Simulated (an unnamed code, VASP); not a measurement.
## TiSi53 in VASP and in the unnamed code

```
CELL_PARAMETERS angstrom
0.00000 8.14068 8.14068
8.14068 0.00000 8.14068
8.14068 8.14068 0.00000
ATOMIC_POSITIONS crystal
Ti 0.25012 0.24951 0.24996
Si 0.25107 0.25110 0.58367
Si 0.25114 0.25108 0.91414
Si 0.25102 0.58350 0.25128
Si 0.24988 0.58333 0.58349
Si 0.25108 0.58345 0.91439
Si 0.25113 0.91398 0.25125
Si 0.25111 0.91408 0.58377
Si 0.24980 0.91669 0.91685
Si 0.58344 0.25102 0.25125
Si 0.58337 0.24976 0.58344
Si 0.58363 0.25098 0.91419
Si 0.58334 0.58326 0.24997
Si 0.58333 0.58324 0.58349
Si 0.58342 0.58337 0.91665
Si 0.58365 0.91391 0.25127
Si 0.58346 0.91639 0.58362
Si 0.58349 0.91635 0.91658
Si 0.91404 0.25103 0.25119
Si 0.91417 0.25102 0.58366
Si 0.91663 0.24989 0.91680
Si 0.91415 0.58341 0.25126
Si 0.91644 0.58342 0.58362
Si 0.91647 0.58344 0.91659
Si 0.91663 0.91664 0.25002
Si 0.91651 0.91639 0.58361
Si 0.91671 0.91663 0.91686
Si 0.16119 0.16114 0.16130
Si 0.16137 0.16131 0.51595
Si 0.16710 0.16716 0.83289
Si 0.16141 0.51551 0.16166
Si 0.16604 0.50024 0.50043
Si 0.16606 0.50024 0.83347
Si 0.16709 0.83273 0.16731
Si 0.16608 0.83331 0.50042
Si 0.16715 0.83271 0.83304
Si 0.51608 0.16111 0.16136
Si 0.50020 0.16599 0.50040
Si 0.50029 0.16592 0.83342
Si 0.50015 0.50018 0.16624
Si 0.49999 0.49986 0.50008
Si 0.50023 0.50015 0.83349
Si 0.50028 0.83323 0.16616
Si 0.50027 0.83322 0.50042
Si 0.49997 0.83319 0.83344
Si 0.83266 0.16710 0.16725
Si 0.83337 0.16597 0.50034
Si 0.83288 0.16709 0.83292
Si 0.83332 0.50017 0.16617
Si 0.83331 0.50017 0.50040
Si 0.83323 0.50004 0.83341
Si 0.83287 0.83262 0.16734
Si 0.83327 0.83321 0.50019
Si 0.83334 0.83325 0.83344
```

Alike in both runs: task single point; functional PBE; k mesh 1 × 1 × 1; occupations gaussian, width 0.05 eV; collinear spin.

```csv
,VASP,unnamed code
version,VASP 6.6.1,unnamed code
potentials or method,"VASP PAW PBE potentials, release 64 (Ti_sv, Si)","scalar-relativistic, plane waves, PAW"
plane-wave cutoff (eV),520,420
valence electrons in the cell,224,224
```

```csv
,VASP,unnamed code,unnamed code less VASP
rms of the force components (eV/Å),0.008,0.007,-0.0008
```

Atom by atom the forces differ by 0.002 eV/Å (rms over components). The functional is the same, so the differences come from potentials, cutoffs and numerics.

The k mesh is coarse, so the values compare programs but aren't converged.

Cost of the runs:

- unnamed code: 38 s of wall time on 4 threads of an AMD EPYC 7R43 (Zen 3), started by `dft run input.yaml --threads 4 --pin off --max-ram 10240MiB --backend cpu --events-out ev --progress --plain --runs-dir out`.

Each time is that of a single run on a shared host, so it is rough. A time includes anything else that the run computed. The unnamed code was a development build.
